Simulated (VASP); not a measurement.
# Si5CN8 (Pm) in VASP: a series of runs

Runs on Si5CN8. Level: PBE. Tasks: single point, relaxation of cell and atoms.

All numbers are computed with VASP 6.6.1; they aren't measurements. Logs are shortened: lines on timing, memory, paths and dates and some standing lists are left out, and cuts for length are marked.

## (1) The cell of the first run

The structure is monoclinic, space group Pm (No. 6). Conventional cell: a = 7.444 Å, b = 2.871 Å, c = 7.477 Å, α = 90.00°, β = 119.65°, γ = 90.00°. Si (site symmetry m) has 4 N at 1.71 to 1.75 Å within 2.3 Å. Si (site symmetry m) has 4 N at 1.71 Å within 2.3 Å. Within 2.3 Å of Si (site symmetry m) lie 4 N at 1.74 to 1.77 Å. Within 2.3 Å of Si (site symmetry m) lie 4 N at 1.70 to 1.76 Å. Within 2.3 Å of Si (site symmetry m) lie 4 N at 1.74 to 1.76 Å. Within 1.9 Å of C (site symmetry m) lie 4 N at 1.45 to 1.70 Å. N (site symmetry m) has 1 C at 1.45 Å and 2 Si at 1.75 to 1.76 Å within 1.9 Å. N (site symmetry m) has 3 Si at 1.71 to 1.76 Å within 2.3 Å.

## (2) Single point, PBE

Contents of INCAR:

```
SYSTEM = Si5CN8
ALGO = Normal
EDIFF = 1E-6
ENCUT = 520
GGA = PE
ISIF = 2
ISMEAR = -1
LASPH = .TRUE.
LCHARG = .FALSE.
LREAL = .FALSE.
LWAVE = .FALSE.
NBANDS = 45
NELM = 100
PREC = Accurate
SIGMA = 0.02
```

Contents of KPOINTS:

```
k-points
0
G
  4 8 4
  0 0 0
```

Contents of POSCAR:

```
Si5CN8
1.0
    7.4769231052      0.0000000000      0.0322798851
    0.0000000000      2.8709861439      0.0000000000
   -3.7105063471      0.0000000000      6.4529904534
Si C N
5 1 8
Direct
    0.5891718630      0.5000000000      0.8277464349
    0.8227643805      0.0000000000      0.2333793029
    0.7855623568      0.0000000000      0.6043705801
    0.2268062551      0.5000000000      0.4080300261
    0.3969310432      0.0000000000      0.1582923197
    0.1940478056      0.5000000000      0.7745891517
    0.3200195259      0.5000000000      0.6758723688
    0.6599341562      0.0000000000      0.3331963813
    0.7087830989      0.5000000000      0.6789751940
    0.6620822955      0.0000000000      0.9707589696
    0.0553650476      0.0000000000      0.7096146562
    0.9654393935      0.5000000000      0.2963779021
    0.2973320575      0.0000000000      0.3278059695
    0.3157607207      0.5000000000      0.0009907430
```

Potentials or basis: VASP PAW PBE potentials, release 64 (Si, C, N).

On the command line:

```
$ cat potpaw_PBE.64/Si/POTCAR potpaw_PBE.64/C/POTCAR potpaw_PBE.64/N/POTCAR > POTCAR
$ mpirun -np 1 vasp_std > vasp.out
```

OUTCAR:

```text
SYSTEM = Si5CN8
   EDIFF = 1E-6
   ENCUT = 520
   GGA = PE
   ISIF = 2
   ISMEAR = -1
   LASPH = .TRUE.
   LREAL = .FALSE.
   NELM = 100
   PREC = Accurate

 ion  position               nearest neighbor table
   1  0.589  0.500  0.828-  10 1.71  10 1.71   9 1.73   7 1.75   4 2.95   2 3.00   2 3.00   3 3.07
                             3 3.07
   2  0.823  0.000  0.233-  12 1.71  12 1.71   8 1.71  10 1.71   3 2.91   5 2.95   4 3.00   4 3.00
                             1 3.00   1 3.00
   3  0.786  0.000  0.604-   9 1.74   9 1.74   8 1.76  11 1.77   2 2.91   1 3.07   1 3.07
   4  0.227  0.500  0.408-  12 1.70  13 1.73  13 1.73   7 1.76   1 2.95   2 3.00   2 3.00   5 3.08
                             5 3.08
   5  0.397  0.000  0.158-   8 1.74  13 1.75  14 1.76  14 1.76   2 2.95   4 3.08   4 3.08
   6  0.194  0.500  0.775-   7 1.45  14 1.47  11 1.70  11 1.70
   7  0.320  0.500  0.676-   6 1.45   1 1.75   4 1.76
   8  0.660  0.000  0.333-   2 1.71   5 1.74   3 1.76
   9  0.709  0.500  0.679-   1 1.73   3 1.74   3 1.74
  10  0.662  0.000  0.971-   1 1.71   1 1.71   2 1.71
  11  0.055  0.000  0.710-   6 1.70   6 1.70   3 1.77
  12  0.965  0.500  0.296-   4 1.70   2 1.71   2 1.71
  13  0.297  0.000  0.328-   4 1.73   4 1.73   5 1.75
  14  0.316  0.500  0.001-   6 1.47   5 1.76   5 1.76

  LATTYP: Found a simple monoclinic cell.
 ALAT       =     7.4437183681
 B/A-ratio  =     0.3856924728
 C/A-ratio  =     1.0044701338
 COS(beta)  =    -0.4947275747

  Lattice vectors:

 A1 = (  -3.7105063471,   0.0000000000,   6.4529904534)
 A2 = (   0.0000000000,  -2.8709861439,   0.0000000000)
 A3 = (   7.4769231052,   0.0000000000,   0.0322798851)

Analysis of symmetry for initial positions (statically):
=====================================================================
 Subroutine PRICEL returns:
 Original cell was already a primitive cell.

 Routine SETGRP: Setting up the symmetry group for a
 simple monoclinic supercell.

 Subroutine GETGRP returns: Found  2 space group operations
 (whereof  2 operations were pure point group operations)
 out of a pool of  4 trial point group operations.

The static configuration has the point symmetry C_1h.

Analysis of symmetry for dynamics (positions and initial velocities):
=====================================================================
 Subroutine PRICEL returns:
 Original cell was already a primitive cell.

 Routine SETGRP: Setting up the symmetry group for a
 simple monoclinic supercell.

 Subroutine GETGRP returns: Found  2 space group operations
 (whereof  2 operations were pure point group operations)
 out of a pool of  4 trial point group operations.

The dynamic configuration has the point symmetry C_1h.

 Subroutine INISYM returns: Found  2 space group operations
 (whereof  2 operations are pure point group operations),
 and found     1 'primitive' translations

----------------------------------------------------------------------------------------

                                     Primitive cell

  volume of cell :     138.8647

  direct lattice vectors                    reciprocal lattice vectors
     7.476923105  0.000000000  0.032279885     0.133413662  0.000000000  0.076713617
     0.000000000  2.870986144  0.000000000     0.000000000  0.348312374  0.000000000
    -3.710506347  0.000000000  6.452990453    -0.000667377  0.000000000  0.154583166

  length of vectors
     7.476992785  2.870986144  7.443718368     0.153896668  0.348312374  0.154584606

  position of ions in fractional coordinates (direct lattice)
     0.589171863  0.500000000  0.827746435
     0.822764380  0.000000000  0.233379303
     0.785562357  0.000000000  0.604370580
     0.226806255  0.500000000  0.408030026
     0.396931043  0.000000000  0.158292320
     0.194047806  0.500000000  0.774589152
     0.320019526  0.500000000  0.675872369
     0.659934156  0.000000000  0.333196381
     0.708783099  0.500000000  0.678975194
     0.662082295  0.000000000  0.970758970
     0.055365048  0.000000000  0.709614656
     0.965439393  0.500000000  0.296377902
     0.297332058  0.000000000  0.327805969
     0.315760721  0.500000000  0.000990743

  ion indices of the primitive-cell ions
   primitive index   ion index
                 1           1
                 2           2
                 3           3
                 4           4
                 5           5
                 6           6
                 7           7
                 8           8
                 9           9
                10          10
                11          11
                12          12
                13          13
                14          14

----------------------------------------------------------------------------------------

 KPOINTS: k-points

Automatic generation of k-mesh.
 Grid dimensions read from file:
 generate k-points for:    4    8    4

 Generating k-lattice:

  Cartesian coordinates                     Fractional coordinates (reciprocal lattice)
     0.033353416  0.000000000  0.019178404     0.250000000  0.000000000 -0.000000000
     0.000000000  0.043539047  0.000000000     0.000000000  0.125000000  0.000000000
    -0.000166844  0.000000000  0.038645791    -0.000000000  0.000000000  0.250000000

  Length of vectors
     0.038474167  0.043539047  0.038646152

  Shift w.r.t. Gamma in fractional coordinates (k-lattice)
     0.000000000  0.000000000  0.000000000

 Subroutine IBZKPT returns following result:
 ===========================================

 Found     50 irreducible k-points:

 Following reciprocal coordinates:
            Coordinates               Weight
  0.000000  0.000000  0.000000      1.000000
  0.250000  0.000000  0.000000      2.000000
  0.500000  0.000000  0.000000      1.000000
  0.000000  0.125000  0.000000      2.000000
  0.250000  0.125000  0.000000      4.000000
  0.500000  0.125000  0.000000      2.000000
[... 16 lines left out ...]
 -0.250000  0.125000  0.250000      4.000000
  0.000000  0.250000  0.250000      4.000000
 [... further k-points ...]
   k-points           NKPTS =     50   k-points in BZ     NKDIM =     50   number of bands    NBANDS=     45
   number of dos      NEDOS =    301   number of ions     NIONS =     14
   total plane-waves  NPLWV =  75264
   dimension x,y,z NGX =    56 NGY =   24 NGZ =   56
   dimension x,y,z NGXF=   112 NGYF=   48 NGZF=  112
   ions per type =               5   1   8
   NGX,Y,Z   is equivalent  to a cutoff of  12.45, 13.90, 12.51 a.u.
   NGXF,Y,Z  is equivalent  to a cutoff of  24.90, 27.79, 25.01 a.u.
 SYSTEM =  Si5CN8
   PREC   = accura    normal or accurate (medium, high low for compatibility)
   ISTART =      0    job   : 0-new  1-cont  2-samecut
   ICHARG =      2    charge: 1-file 2-atom 10-const
   ISPIN  =      1    spin polarized calculation?
   LNONCOLLINEAR =      F non collinear calculations
   LSORBIT =      F    spin-orbit coupling
   LASPH  =      T    aspherical Exc in radial PAW
   ENCUT  =  520.0 eV  38.22 Ry    6.18 a.u.  13.90  5.34 13.84*2*pi/ulx,y,z
   NELM   =    100;   NELMIN=  2; NELMDL= -5     # of ELM steps
   EDIFF  = 0.1E-05   stopping-criterion for ELM
   LREAL  =      F    real-space projection
   EDIFFG = 0.1E-04   stopping-criterion for IOM
   NSW    =      0    number of steps for IOM
   IBRION =     -1    ionic relax: 0-MD 1-quasi-New 2-CG
   NFREE  =      0    steps in history (QN), initial steepest desc. (CG)
   ISIF   =      2    stress and relaxation
   ISYM   =      2    0-nonsym 1-usesym 2-fastsym
   POTIM  = 0.5000    time-step for ionic-motion
   TEBEG  =    0.0;   TEEND  =   0.0 temperature during run
   PSTRESS=    0.0 pullay stress
   NELECT =      64.0000    total number of electrons
   NUPDOWN=      -1.0000    fix difference up-down
   EMIN   =  10.00;   EMAX   =-10.00  energy-range for DOS
   EFERMI =   0.00;   METHOD = LEGACY
   ISMEAR =    -1;   SIGMA  =   0.02  broadening in eV -4-tet -1-fermi 0-gaus
   EFERMI_NEDOS =   21; number of points for ismear=-14 and -15
   IALGO  =     38    algorithm
   IMIX   =      4    mixing-type and parameters
     AMIX     =   0.40;   BMIX     =  1.00
     AMIX_MAG =   1.60;   BMIX_MAG =  1.00
  volume/ion in A,a.u.               =       9.92        66.94
  Fermi-wavevector in a.u.,A,eV,Ry     =   1.264554  2.389662 21.757050  1.599098
  Thomas-Fermi vector in A             =   2.397854
   LORBIT       =      0    0 simple, 1 ext, 2 COOP (PROOUT), +10 PAW based schemes
   GGA     = PE    functional components
   LHFCALC =     F    Hartree Fock is set to
   AEXX    =    0.0000 exact exchange contribution
   IVDW    =     0    specifies the selected vdW correction
   LEPSILON=     F    determine dielectric tensor
   LRPA    =     F    only Hartree local field effects (RPA)
 non-spin polarized calculation
  energy-cutoff  :      520.00
  volume of cell :      138.86
 maximum number of plane-waves:      3761
   NGX = 27   NGY = 11   NGZ = 27

 number of electron      63.9999994 magnetization

 Free energy of the ion-electron system (eV)
  ---------------------------------------------------
  ext. energy  EPLUGINS =         0.00000000
  ---------------------------------------------------
  free energy    TOTEN  =      -112.76249310 eV

  energy without entropy =     -112.76249310  energy(sigma->0) =     -112.76249310

 E-fermi :   7.2976     XC(G=0): -10.9199

 val. band max:        6.8629625297   @ k =   0.0000   0.1250   0.0000
 cond. band min:       8.7609479816   @ k =   0.0000   0.0000   0.0000
 fundamental gap:      1.8979854519
 Fermi energy:         7.2975956105

 k-point     1 :       0.0000    0.0000    0.0000
  band No.  band energies     occupation
      1     -12.6436      2.00000
      2     -11.0055      2.00000
      3     -10.2202      2.00000
      4      -9.9309      2.00000
      5      -9.6235      2.00000
      6      -9.3562      2.00000
[... 1117 lines left out ...]
     43      14.9789      0.00000
     44      15.0912      0.00000

 [... further k-points ...]

 [bands above 44 left out]

------------------------ aborting loop because EDIFF is reached ----------------------------------------

  FORCE on cell =-STRESS in cart. coord.  units (eV):
  Direction    XX          YY          ZZ          XY          YZ          ZX
  --------------------------------------------------------------------------------------
  -------------------------------------------------------------------------------------
  Total       -0.1744746     -0.2132672     -0.1880009      0.0000000      0.0000000      0.0003056
  in kB       -2.0130338     -2.4606106     -2.1690959      0.0000000      0.0000000      0.0035264
  external PRESSURE =      -2.2142468 kB  Pullay stress =       0.0000000 kB

 VOLUME and BASIS-vectors are now :
 -----------------------------------------------------------------------------
  energy-cutoff  :      520.00
  volume of cell :      138.86
      direct lattice vectors                 reciprocal lattice vectors
     7.476923105  0.000000000  0.032279885     0.133413662  0.000000000  0.076713617
     0.000000000  2.870986144  0.000000000     0.000000000  0.348312374  0.000000000
    -3.710506347  0.000000000  6.452990453    -0.000667377  0.000000000  0.154583166

 POSITION                                       TOTAL-FORCE (eV/Angst)
 -----------------------------------------------------------------------------------
      1.33383      1.43549      5.36046         0.004367      0.000000     -0.008133
      5.28579      0.00000      1.53255         0.000483      0.000000     -0.006905
      3.63107      0.00000      3.92536        -0.000800      0.000000     -0.000800
      0.18181      1.43549      2.64034         0.000949      0.000000      0.004162
      2.38048      0.00000      1.03427        -0.003606      0.000000      0.004444
     -1.42324      1.43549      5.00468        -0.041722      0.000000     -0.023816
     -0.11507      1.43549      4.37173         0.057019      0.000000     -0.025986
      3.69795      0.00000      2.17142         0.005047      0.000000      0.000008
      2.78017      1.43549      4.40430        -0.003554      0.000000      0.004202
      1.34833      0.00000      6.28567         0.001591      0.000000      0.004149
     -2.21907      0.00000      4.58092        -0.014116      0.000000     -0.005323
      6.11880      1.43549      1.94369        -0.003968      0.000000     -0.000612
      1.00680      0.00000      2.12493        -0.001973      0.000000      0.000105
      2.35724      1.43549      0.01659         0.000284      0.000000      0.054503
 -----------------------------------------------------------------------------------
    total drift:                               -0.000318     -0.000000     -0.000072

  FREE ENERGIE OF THE ION-ELECTRON SYSTEM (eV)
  ---------------------------------------------------
  free  energy   TOTEN  =      -112.7624931012 eV

  energy  without entropy=     -112.7624931012  energy(sigma->0) =     -112.76249310
```

Run time: 3 min. Hardware: 1 thread of AMD EPYC 9R45 (Zen 5), shared host; peak memory 0.37 GiB.

What came out:

```yaml
Free_energy: -112.7625 eV
Pressure: -0.2 GPa
Largest_force: 0.063 eV/Å
Band_gap_on_the_k_mesh: 1.90 eV (least direct gap 2.24 eV)
```

Forces in eV/Å, atoms in the order of the input:
```
Si   0.004  0.000 -0.008
Si   0.000  0.000 -0.007
Si  -0.001  0.000 -0.001
Si   0.001  0.000  0.004
Si  -0.004  0.000  0.004
C   -0.042  0.000 -0.024
N    0.057  0.000 -0.026
N    0.005  0.000  0.000
N   -0.004  0.000  0.004
N    0.002  0.000  0.004
N   -0.014  0.000 -0.005
N   -0.004  0.000 -0.001
N   -0.002  0.000  0.000
N    0.000  0.000  0.055
```

A k mesh can miss the band edges.

## (3) Single point, PBE

This run uses another cell than the first one, of 9.71 Å³/atom.

Contents of INCAR:

```
SYSTEM = Si5CN8
PREC = Accurate ; ENCUT = 520
EDIFF = 1E-6 ; ISMEAR = -1
SIGMA = 0.02 ; LREAL = .FALSE.
LASPH = .TRUE. ; NELM = 80
ALGO = Normal ; ISIF = 2
LWAVE = .FALSE. ; LCHARG = .TRUE.
GGA = PE ; LELF = .TRUE.
LVHAR = .TRUE. ; NBANDS = 45
```

Contents of KPOINTS:

```
regular mesh
0
G
  4 10 4
  0 0 0
```

Contents of POSCAR:

```
Si5CN8
1.0
    7.4235539307      0.0000000000      0.0290457432
    0.0000000000      2.8508246476      0.0000000000
   -3.6866276823      0.0000000000      6.4101722553
Si C N
5 1 8
Direct
    0.5898088958      0.5000000000      0.8276431059
    0.8223570418      0.0000000000      0.2330424979
    0.7851568776      0.0000000000      0.6037710170
    0.2263451710      0.5000000000      0.4080063357
    0.3965598530      0.0000000000      0.1588515194
    0.1941528665      0.5000000000      0.7746667132
    0.3208686344      0.5000000000      0.6757189526
    0.6597471255      0.0000000000      0.3329497692
    0.7085361500      0.5000000000      0.6782493909
    0.6628042940      0.0000000000      0.9705292156
    0.0551331858      0.0000000000      0.7092953518
    0.9651196060      0.5000000000      0.2973302960
    0.2968936943      0.0000000000      0.3279145769
    0.3165166042      0.5000000000      0.0020312578
```

Potentials or basis: VASP PAW PBE potentials, release 64 (Si, C, N).

On the command line:

```
$ cat potpaw_PBE.64/Si/POTCAR potpaw_PBE.64/C/POTCAR potpaw_PBE.64/N/POTCAR > POTCAR
$ mpirun -np 1 vasp_std > vasp.out
```

Wall time 3.4 min (1 thread of AMD EPYC 9R45 (Zen 5), shared host); peak memory 0.4 GiB.

It converged, with:

| Quantity | Value |
| --- | --- |
| Free energy | -112.7126 eV |
| Pressure | 5.4 GPa |
| Largest force | 0.186 eV/Å |
| Band gap on the k mesh | 2.00 eV (least direct gap 2.35 eV) |

Forces on the atoms (eV/Å):
```
Si  -0.022  0.000 -0.065
Si   0.021  0.000  0.078
Si   0.071  0.000  0.007
Si   0.102  0.000  0.066
Si   0.040  0.000 -0.020
C   -0.143  0.000 -0.076
N   -0.152  0.000  0.045
N   -0.092  0.000  0.038
N   -0.039  0.000  0.035
N   -0.011  0.000  0.045
N    0.156  0.000  0.087
N    0.037  0.000 -0.018
N    0.054  0.000 -0.036
N   -0.025  0.000 -0.185
```

Stress tensor (GPa, compression positive):
```
 5.32  0.00 -0.06
 0.00  5.42  0.00
-0.06  0.00  5.49
```

Levels at points of the mesh, in eV from the valence-band top:
| k point | band 28 | band 29 | band 30 | band 31 | band 32 | band 33 | band 34 | band 35 | band 36 | band 37 |
| --- | --- | --- | --- | --- | --- | --- | --- | --- | --- | --- |
| (0.00, 0.00, 0.00) | -1.52 | -1.32 | -0.60 | -0.36 | -0.36 | 2.00 | 4.40 | 4.59 | 4.85 | 5.02 |
| (0.50, 0.00, 0.00) | -1.94 | -1.07 | -0.96 | -0.45 | -0.42 | 2.21 | 4.57 | 4.75 | 5.19 | 5.50 |
| (0.00, 0.50, 0.00) | -1.97 | -1.78 | -1.73 | -1.68 | -1.06 | 3.74 | 4.30 | 4.54 | 4.63 | 6.17 |
| (0.50, 0.50, 0.00) | -2.09 | -1.76 | -1.67 | -1.43 | -0.84 | 4.01 | 4.41 | 4.95 | 5.52 | 5.53 |
| (0.00, 0.00, 0.50) | -1.80 | -1.58 | -0.65 | -0.53 | -0.37 | 2.07 | 4.54 | 4.60 | 5.31 | 5.39 |
| (0.50, 0.00, 0.50) | -2.06 | -1.48 | -0.62 | -0.48 | -0.41 | 2.20 | 4.50 | 4.76 | 4.88 | 5.26 |
| (0.00, 0.50, 0.50) | -2.14 | -1.93 | -1.58 | -1.27 | -0.79 | 4.00 | 4.46 | 5.09 | 5.47 | 5.65 |
| (0.50, 0.50, 0.50) | -2.07 | -1.76 | -1.35 | -1.33 | -1.08 | 3.53 | 4.75 | 5.16 | 5.73 | 5.75 |

Caveat: the cell stands under pressure.

(Continued in part 2 of 2.)
